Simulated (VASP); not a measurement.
# BaTiO3 (P4mm) in VASP: notebook

The runs below take BaTiO3 through single point, relaxation of the atoms, with PBE.

Program: VASP 6.6.1. These are calculated values, not measurements. Logs are shortened: lines on timing, memory, paths and dates and some standing lists are left out, and cuts for length are marked.

**1. The cell of the first run**

The structure is tetragonal, space group P4mm (No. 99). Conventional cell: a = 4.165 Å, b = 4.165 Å, c = 4.087 Å, α = 90.00°, β = 90.00°, γ = 90.00°. Ba (site symmetry 4mm) has 12 O at 2.86 to 2.97 Å and 8 Ti at 3.55 to 3.62 Å within 3.8 Å. Within 2.5 Å of Ti (site symmetry 4mm) lie 6 O at 1.85 to 2.24 Å. O (site symmetry 2mm) has 2 Ti at 2.09 Å and 4 Ba at 2.86 to 2.97 Å and 8 O at 2.88 to 2.96 Å within 3.0 Å. O (site symmetry 4mm) has 2 Ti at 1.85 to 2.24 Å within 2.5 Å.

**2. Single point, PBE (biaxial strain in the a-b plane: +4.5 %)**

File INCAR:

```
ALGO     = Normal         # electronic algorithm
EDIFF    = 1E-6           # SCF threshold, eV
ENCUT    = 1340           # plane-wave cutoff, eV
GGA      = PE             # functional
GGA_COMPAT= False        
ISIF     = 2              # what is computed and relaxed
ISMEAR   = 0              # smearing method
LASPH    = True           # aspherical terms in the spheres
LCHARG   = False          # write CHGCAR
LREAL    = False          # projectors in reciprocal space
LWAVE    = False          # write WAVECAR
NBANDS   = 28             # bands
NELM     = 120            # most SCF steps
PREC     = Accurate       # precision mode
SIGMA    = 0.02           # smearing width, eV
```

File KPOINTS:

```
k-points
0
Gamma
  8 8 6
```

File POSCAR:

```
BaTiO3
1.0
    4.1647950348      0.0000000000      0.0000000000
    0.0000000000      4.1647950348      0.0000000000
    0.0000000000      0.0000000000      4.0870696206
Ba Ti O
1 1 3
Direct
    0.5000000000      0.5000000000      0.5829917608
    0.0000000000      0.0000000000      0.0979443936
    0.0000000000      0.5000000000      0.0640753051
    0.5000000000      0.0000000000      0.0640753051
    0.0000000000      0.0000000000      0.5509102253
```

Potentials or basis: VASP PAW PBE potentials, release 64 (Ba_sv, Ti_sv, O_h).

The run is started by

```console
cat potpaw_PBE.64/Ba_sv/POTCAR potpaw_PBE.64/Ti_sv/POTCAR potpaw_PBE.64/O_h/POTCAR > POTCAR
mpirun -np 1 vasp_std > vasp.out
```

OUTCAR:

```text
EDIFF = 1E-6
   ENCUT = 1340
   GGA = PE
   ISIF = 2
   ISMEAR = 0
   LASPH = True
   LREAL = False
   NELM = 120
   PREC = Accurate

 ion  position               nearest neighbor table
   1  0.500  0.500  0.583-   3 2.86   4 2.86   4 2.86   3 2.86   5 2.95   5 2.95   5 2.95   5 2.95
                             3 2.97   4 2.97   3 2.97   4 2.97   2 3.55   2 3.55   2 3.55   2 3.55
   2  0.000  0.000  0.098-   5 1.85   4 2.09   3 2.09   3 2.09   4 2.09   1 3.55   1 3.55   1 3.55
                             1 3.55   1 3.62   1 3.62   1 3.62   1 3.62
   3  0.000  0.500  0.064-   2 2.09   2 2.09   1 2.86   1 2.86   1 2.97   1 2.97
   4  0.500  0.000  0.064-   2 2.09   2 2.09   1 2.86   1 2.86   1 2.97   1 2.97
   5  0.000  0.000  0.551-   2 1.85   1 2.95   1 2.95   1 2.95   1 2.95

  LATTYP: Found a simple tetragonal cell.
 ALAT       =     4.1647950348
 C/A-ratio  =     0.9813375176

  Lattice vectors:

 A1 = (   4.1647950348,   0.0000000000,   0.0000000000)
 A2 = (   0.0000000000,   4.1647950348,   0.0000000000)
 A3 = (   0.0000000000,   0.0000000000,   4.0870696206)

Analysis of symmetry for initial positions (statically):
=====================================================================
 Subroutine PRICEL returns:
 Original cell was already a primitive cell.

 Routine SETGRP: Setting up the symmetry group for a
 simple tetragonal supercell.

 Subroutine GETGRP returns: Found  8 space group operations
 (whereof  8 operations were pure point group operations)
 out of a pool of 16 trial point group operations.

The static configuration has the point symmetry C_4v.

Analysis of symmetry for dynamics (positions and initial velocities):
=====================================================================
 Subroutine PRICEL returns:
 Original cell was already a primitive cell.

 Routine SETGRP: Setting up the symmetry group for a
 simple tetragonal supercell.

 Subroutine GETGRP returns: Found  8 space group operations
 (whereof  8 operations were pure point group operations)
 out of a pool of 16 trial point group operations.

The dynamic configuration has the point symmetry C_4v.

 Subroutine INISYM returns: Found  8 space group operations
 (whereof  8 operations are pure point group operations),
 and found     1 'primitive' translations

----------------------------------------------------------------------------------------

                                     Primitive cell

  volume of cell :      70.8923

  direct lattice vectors                    reciprocal lattice vectors
     4.164795035  0.000000000  0.000000000     0.240107854  0.000000000  0.000000000
     0.000000000  4.164795035  0.000000000     0.000000000  0.240107854  0.000000000
     0.000000000  0.000000000  4.087069621     0.000000000  0.000000000  0.244674080

  length of vectors
     4.164795035  4.164795035  4.087069621     0.240107854  0.240107854  0.244674080

  position of ions in fractional coordinates (direct lattice)
     0.500000000  0.500000000  0.582991761
     0.000000000  0.000000000  0.097944394
     0.000000000  0.500000000  0.064075305
     0.500000000  0.000000000  0.064075305
     0.000000000  0.000000000  0.550910225

  ion indices of the primitive-cell ions
   primitive index   ion index
                 1           1
                 2           2
                 3           3
                 4           4
                 5           5

----------------------------------------------------------------------------------------

 KPOINTS: k-points

Automatic generation of k-mesh.
 Grid dimensions read from file:
 generate k-points for:    8    8    6

 Generating k-lattice:

  Cartesian coordinates                     Fractional coordinates (reciprocal lattice)
     0.030013482  0.000000000  0.000000000     0.125000000  0.000000000  0.000000000
     0.000000000  0.030013482  0.000000000     0.000000000  0.125000000  0.000000000
     0.000000000  0.000000000  0.040779013     0.000000000  0.000000000  0.166666667

  Length of vectors
     0.030013482  0.030013482  0.040779013

  Shift w.r.t. Gamma in fractional coordinates (k-lattice)
     0.000000000  0.000000000  0.000000000

 Subroutine IBZKPT returns following result:
 ===========================================

 Found     60 irreducible k-points:

 Following reciprocal coordinates:
            Coordinates               Weight
  0.000000  0.000000  0.000000      1.000000
  0.125000  0.000000  0.000000      4.000000
  0.250000  0.000000  0.000000      4.000000
  0.375000  0.000000  0.000000      4.000000
  0.500000  0.000000  0.000000      2.000000
  0.125000  0.125000  0.000000      4.000000
[... 16 lines left out ...]
  0.375000  0.125000  0.166667     16.000000
  0.500000  0.125000  0.166667      8.000000
 [... further k-points ...]
   k-points           NKPTS =     60   k-points in BZ     NKDIM =     60   number of bands    NBANDS=     28
   number of dos      NEDOS =    301   number of ions     NIONS =      5
   total plane-waves  NPLWV = 125000
   dimension x,y,z NGX =    50 NGY =   50 NGZ =   50
   dimension x,y,z NGXF=   100 NGYF=  100 NGZF=  100
   ions per type =               1   1   3
   NGX,Y,Z   is equivalent  to a cutoff of  19.96, 19.96, 20.34 a.u.
   NGXF,Y,Z  is equivalent  to a cutoff of  39.92, 39.92, 40.68 a.u.
 SYSTEM =  unknown system
   PREC   = accura    normal or accurate (medium, high low for compatibility)
   ISTART =      0    job   : 0-new  1-cont  2-samecut
   ICHARG =      2    charge: 1-file 2-atom 10-const
   ISPIN  =      1    spin polarized calculation?
   LNONCOLLINEAR =      F non collinear calculations
   LSORBIT =      F    spin-orbit coupling
   LASPH  =      T    aspherical Exc in radial PAW
   ENCUT  = 1340.0 eV  98.49 Ry    9.92 a.u.  12.43 12.43 12.20*2*pi/ulx,y,z
   NELM   =    120;   NELMIN=  2; NELMDL= -5     # of ELM steps
   EDIFF  = 0.1E-05   stopping-criterion for ELM
   LREAL  =      F    real-space projection
   EDIFFG = 0.1E-04   stopping-criterion for IOM
   NSW    =      0    number of steps for IOM
   IBRION =     -1    ionic relax: 0-MD 1-quasi-New 2-CG
   NFREE  =      0    steps in history (QN), initial steepest desc. (CG)
   ISIF   =      2    stress and relaxation
   ISYM   =      2    0-nonsym 1-usesym 2-fastsym
   POTIM  = 0.5000    time-step for ionic-motion
   TEBEG  =    0.0;   TEEND  =   0.0 temperature during run
   PSTRESS=    0.0 pullay stress
   NELECT =      40.0000    total number of electrons
   NUPDOWN=      -1.0000    fix difference up-down
   EMIN   =  10.00;   EMAX   =-10.00  energy-range for DOS
   EFERMI =   0.00;   METHOD = LEGACY
   ISMEAR =     0;   SIGMA  =   0.02  broadening in eV -4-tet -1-fermi 0-gaus
   EFERMI_NEDOS =   21; number of points for ismear=-14 and -15
   IALGO  =     38    algorithm
   IMIX   =      4    mixing-type and parameters
     AMIX     =   0.40;   BMIX     =  1.00
     AMIX_MAG =   1.60;   BMIX_MAG =  1.00
  volume/ion in A,a.u.               =      14.18        95.68
  Fermi-wavevector in a.u.,A,eV,Ry     =   1.352784  2.556391 24.898988  1.830024
  Thomas-Fermi vector in A             =   2.480094
   LORBIT       =      0    0 simple, 1 ext, 2 COOP (PROOUT), +10 PAW based schemes
   GGA     = PE    functional components
   LHFCALC =     F    Hartree Fock is set to
   AEXX    =    0.0000 exact exchange contribution
   IVDW    =     0    specifies the selected vdW correction
   LEPSILON=     F    determine dielectric tensor
   LRPA    =     F    only Hartree local field effects (RPA)
 non-spin polarized calculation
 Gauss-broadening in eV      SIGMA  =   0.02
  energy-cutoff  :     1340.00
  volume of cell :       70.89
 maximum number of plane-waves:      7969
 NGX is ok and might be reduce to    50

 number of electron      40.0000000 magnetization

 Free energy of the ion-electron system (eV)
  ---------------------------------------------------
  ext. energy  EPLUGINS =         0.00000000
  ---------------------------------------------------
  free energy    TOTEN  =       -39.89211219 eV

  energy without entropy =      -39.89211219  energy(sigma->0) =      -39.89211219

 E-fermi :   3.6530     XC(G=0): -10.7289

 val. band max:        3.4669915060   @ k =   0.5000   0.5000   0.5000
 cond. band min:       5.0830709960   @ k =   0.0000   0.0000   0.0000
 fundamental gap:      1.6160794900
 Fermi energy:         3.6529632389

 k-point     1 :       0.0000    0.0000    0.0000
  band No.  band energies     occupation
      1     -53.4306      2.00000
      2     -29.6713      2.00000
      3     -29.5991      2.00000
      4     -29.5991      2.00000
      5     -21.6830      2.00000
      6     -13.3018      2.00000
[... 20 lines left out ...]
     27       8.4192      0.00000
     28       9.7430      0.00000

 k-point     2 :       0.1250    0.0000    0.0000
  band No.  band energies     occupation
      1     -53.4305      2.00000
      2     -29.6711      2.00000
      3     -29.6033      2.00000
      4     -29.5989      2.00000
      5     -21.6736      2.00000
      6     -13.3119      2.00000
[... 20 lines left out ...]
     27       8.6733      0.00000
     28      10.0861      0.00000

 k-point     3 :       0.2500    0.0000    0.0000
  band No.  band energies     occupation
      1     -53.4303      2.00000
      2     -29.6707      2.00000
      3     -29.6134      2.00000
      4     -29.5986      2.00000
      5     -21.6506      2.00000
      6     -13.3508      2.00000
[... 20 lines left out ...]
     27       9.3192      0.00000
     28      11.0499      0.00000

 k-point     4 :       0.3750    0.0000    0.0000
  band No.  band energies     occupation
      1     -53.4301      2.00000
      2     -29.6704      2.00000
      3     -29.6235      2.00000
      4     -29.5982      2.00000
      5     -21.6274      2.00000
      6     -13.4053      2.00000
[... 578 lines left out ...]
     27       9.8847      0.00000
     28      10.9500      0.00000

 k-point    23 :       0.3750    0.1250    0.1667
  band No.  band energies     occupation
      1     -53.4299      2.00000
      2     -29.6795      2.00000
      3     -29.6228      2.00000
      4     -29.6020      2.00000
      5     -21.6065      2.00000
      6     -13.2566      2.00000
[... 20 lines left out ...]
     27      10.5797      0.00000
     28      11.4636      0.00000

 k-point    24 :       0.5000    0.1250    0.1667
  band No.  band energies     occupation
      1     -53.4298      2.00000
      2     -29.6794      2.00000
      3     -29.6269      2.00000
      4     -29.6018      2.00000
      5     -21.5979      2.00000
      6     -13.2708      2.00000
[... 20 lines left out ...]
     27      10.8603      0.00000
     28      11.6901      0.00000

 [... further k-points ...]

------------------------ aborting loop because EDIFF is reached ----------------------------------------

  FORCE on cell =-STRESS in cart. coord.  units (eV):
  Direction    XX          YY          ZZ          XY          YZ          ZX
  --------------------------------------------------------------------------------------
  -------------------------------------------------------------------------------------
  Total       -4.7253547     -4.7253547     -2.1176480      0.0000000      0.0000000      0.0000000
  in kB     -106.7937157   -106.7937157    -47.8591573      0.0000000      0.0000000      0.0000000
  external PRESSURE =     -87.1488629 kB  Pullay stress =       0.0000000 kB

 VOLUME and BASIS-vectors are now :
 -----------------------------------------------------------------------------
  energy-cutoff  :     1340.00
  volume of cell :       70.89
      direct lattice vectors                 reciprocal lattice vectors
     4.164795035  0.000000000  0.000000000     0.240107854  0.000000000  0.000000000
     0.000000000  4.164795035  0.000000000     0.000000000  0.240107854  0.000000000
     0.000000000  0.000000000  4.087069621     0.000000000  0.000000000  0.244674080

 POSITION                                       TOTAL-FORCE (eV/Angst)
 -----------------------------------------------------------------------------------
      2.08240      2.08240      2.38273         0.000000     -0.000000      0.002798
      0.00000      0.00000      0.40031         0.000000      0.000000      0.311148
      0.00000      2.08240      0.26188        -0.000000     -0.000000      0.026052
      2.08240      0.00000      0.26188         0.000000      0.000000      0.026052
      0.00000      0.00000      2.25161         0.000000      0.000000     -0.366051
 -----------------------------------------------------------------------------------
    total drift:                                0.000000     -0.000000     -0.000954

  FREE ENERGIE OF THE ION-ELECTRON SYSTEM (eV)
  ---------------------------------------------------
  free  energy   TOTEN  =       -39.8921121950 eV

  energy  without entropy=      -39.8921121950  energy(sigma->0) =      -39.89211219
```

Run time: 4.9 min. Hardware: 1 thread of Intel Xeon 6975P-C (Granite Rapids), shared host; peak memory 0.69 GiB.

What came out:

```yaml
Free_energy: -39.8921 eV
Pressure: -8.7 GPa
Largest_force: 0.366 eV/Å
Band_gap_on_the_k_mesh: 1.62 eV (least direct gap 2.00 eV)
```

Forces on the atoms (eV/Å):
```
Ba   0.000  0.000  0.003
Ti   0.000  0.000  0.311
O    0.000  0.000  0.026
O    0.000  0.000  0.026
O    0.000  0.000 -0.366
```

Stress tensor (GPa, compression positive):
```
-10.68   0.00   0.00
  0.00 -10.68   0.00
  0.00   0.00  -4.79
```

Levels at points of the mesh, in eV from the valence-band top:
```csv
k point,band 17,band 18,band 19,band 20,band 21,band 22,band 23,band 24
"(0.00, 0.00, 0.00)",-0.92,-0.49,-0.38,-0.38,1.62,2.03,2.03,3.34
"(0.50, 0.00, 0.00)",-1.60,-1.44,-1.08,-0.95,2.10,3.02,3.11,3.61
"(0.50, 0.50, 0.00)",-1.87,-1.20,-1.20,-0.09,3.12,3.12,3.40,4.17
"(0.00, 0.00, 0.50)",-1.77,-1.68,-0.68,-0.68,1.76,3.33,3.33,3.35
"(0.50, 0.00, 0.50)",-1.71,-0.86,-0.84,-0.21,3.04,3.34,3.55,4.07
"(0.50, 0.50, 0.50)",-2.25,-0.12,-0.12,0.00,3.58,3.73,3.73,5.92
```

Caveat: the cell differs from its parent crystal (biaxial strain in the a-b plane: +4.5 %); the stress differs along the axes, from -11 to -5 GPa; spin-orbit coupling is left out, which moves the levels of the heavy elements.

**3. Relaxation of the atoms, PBE (strain along c alone, the other axes held: +1.5 %)**

File INCAR:

```
PREC = Accurate ; ENCUT = 520
EDIFF = 1E-6 ; ISMEAR = 0
SIGMA = 0.02 ; LREAL = F
LASPH = T ; NELM = 80
ALGO = Normal ; ISIF = 2
LWAVE = F ; LCHARG = F
GGA = PE ; IBRION = 2
NSW = 60 ; EDIFFG = -0.008
```

File KPOINTS:

```
regular mesh
0
Gamma
  8 8 6
```

File POSCAR:

```
BaTiO3
1.0
    3.9854497974      0.0000000000      0.0000000000
    0.0000000000      3.9854497974      0.0000000000
    0.0000000000      0.0000000000      4.2634898843
Ba Ti O
1 1 3
Direct
    0.5000000000      0.5000000000      0.5912757143
    0.0000000000      0.0000000000      0.1084227174
    0.0000000000      0.5000000000      0.0602445497
    0.5000000000      0.0000000000      0.0602445497
    0.0000000000      0.0000000000      0.5398094588
```

Potentials or basis: VASP PAW PBE potentials, release 64 (Ba_sv, Ti_sv, O).

The run is started by

```console
cat potpaw_PBE.64/Ba_sv/POTCAR potpaw_PBE.64/Ti_sv/POTCAR potpaw_PBE.64/O/POTCAR > POTCAR
mpirun -np 1 vasp_std > vasp.out
```

Wall time 1.9 min (1 thread of Intel Xeon 6975P-C (Granite Rapids), shared host); peak memory 0.24 GiB.

The run converged. Its results:

```
Free energy                  : -40.0441 eV
Energy gained by relaxing    : 0.9 meV/atom
Ionic steps                  : 6
Pressure after relaxing      : 0.1 GPa
Largest force after relaxing : 0.007 eV/Å
Band gap on the k mesh       : 1.77 eV (least direct gap 2.38 eV)
```

Forces on the atoms (eV/Å):
```
Ba   0.000  0.000  0.005
Ti   0.000  0.000  0.006
O    0.000  0.000 -0.007
O    0.000  0.000 -0.007
O    0.000  0.000  0.004
```

Stress tensor (GPa, compression positive):
```
 0.35  0.00  0.00
 0.00  0.35  0.00
 0.00  0.00 -0.28
```

The path:
| step | energy change (eV) | largest force (eV/Å) | pressure (GPa) |
| --- | --- | --- | --- |
| 1 | 0.0000 | 0.3445 | -0.64 |
| 2 | -0.0045 | 0.0868 | 0.22 |
| 3 | -0.0046 | 0.0353 | 0.10 |
| 4 | -0.0047 | 0.0238 | 0.10 |
| 5 | -0.0047 | 0.0114 | 0.13 |
| 6 | -0.0047 | 0.0072 | 0.14 |

Final structure:
```
Ba Ti O
1.0
     3.98545    0.00000    0.00000
     0.00000    3.98545    0.00000
     0.00000    0.00000    4.26349
Ba Ti O
1 1 3
Direct
  0.50000 0.50000 0.59227
  0.00000 0.00000 0.11100
  0.00000 0.50000 0.06040
  0.50000 0.00000 0.06040
  0.00000 0.00000 0.53593
```

Levels at points of the mesh, in eV from the valence-band top:
| k point | band 16 | band 17 | band 18 | band 19 | band 20 | band 21 | band 22 | band 23 | band 24 |
| --- | --- | --- | --- | --- | --- | --- | --- | --- | --- |
| (0.00, 0.00, 0.00) | -1.82 | -1.37 | -1.07 | -0.61 | -0.61 | 1.77 | 2.46 | 2.46 | 3.96 |
| (0.50, 0.00, 0.00) | -2.00 | -1.99 | -1.74 | -1.70 | -1.45 | 2.53 | 3.38 | 3.48 | 4.01 |
| (0.50, 0.50, 0.00) | -3.05 | -2.12 | -1.19 | -1.19 | -0.05 | 3.53 | 3.53 | 3.86 | 3.90 |
| (0.00, 0.00, 0.50) | -2.20 | -2.11 | -2.00 | -0.75 | -0.75 | 1.88 | 3.35 | 3.35 | 3.97 |
| (0.50, 0.00, 0.50) | -2.60 | -1.90 | -1.26 | -1.15 | -0.61 | 3.37 | 3.43 | 3.61 | 4.72 |
| (0.50, 0.50, 0.50) | -2.68 | -2.68 | -0.55 | -0.55 | 0.00 | 3.85 | 3.85 | 4.00 | 5.77 |

Caveat: the cell differs from its parent crystal (strain along c alone, the other axes held: +1.5 %); spin-orbit coupling is left out, which moves the levels of the heavy elements. A k mesh can miss the band edges.
